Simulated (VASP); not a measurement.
SnTe:

```xyz
2
Lattice="0.0000 3.1509 3.1509 3.1509 0.0000 3.1509 3.1509 3.1509 0.0000" Properties=species:S:1:pos:R:3 pbc="T T T"
Sn    0.0000    0.0000    0.0000
Te    3.1509    3.1509    3.1509
```

| Item | Value |
| --- | --- |
| Program | VASP 6.6.1 |
| Task | relaxation of cell and atoms |
| Functional | r2SCAN |
| Dispersion | D4 |
| Potentials or basis | VASP PAW PBE potentials, release 64 (Sn_d, Te) |
| Cutoff | 550 eV |
| k mesh | 6 × 6 × 6 |
| Occupations | gaussian, width 0.01 eV |
| Spin | no spin polarisation |

At the start: pressure 1.1 GPa; volume 31.28 Å³/atom.

Problem. How do energy, volume and symmetry change on relaxing?

Solution. Over 3 steps the energy falls by 2.4 meV/atom and the volume is 31.99 Å³/atom (+2.3 %); space group Fm-3m (No. 225, to 0.1 Å) before and after.

The path:
| step | energy change (eV) | largest force (eV/Å) | pressure (GPa) | volume (Å³) |
| --- | --- | --- | --- | --- |
| 1 | 0.0000 | 0.0000 | 1.11 | 62.56 |
| 2 | -0.0040 | 0.0000 | -0.40 | 64.55 |
| 3 | -0.0048 | 0.0000 | 0.01 | 63.97 |

Final structure:
```
Sn Te
1.0
     0.00000    3.17438    3.17438
     3.17438    0.00000    3.17438
     3.17438    3.17438    0.00000
Sn Te
1 1
Cartesian
  0.0000 0.0000 0.0000
  3.1744 3.1744 3.1744
```

Caveat: the PAW data sets were made with another functional, which shifts forces and pressure a little.

The r2SCAN+D4 cell relaxation behind this (2 atoms in its input) took 4.5 min (wall time) on one MPI rank of Intel Xeon 8481C. The command was `mpirun -np 1 vasp_std > vasp.out`. The host was shared, so the time is rough.
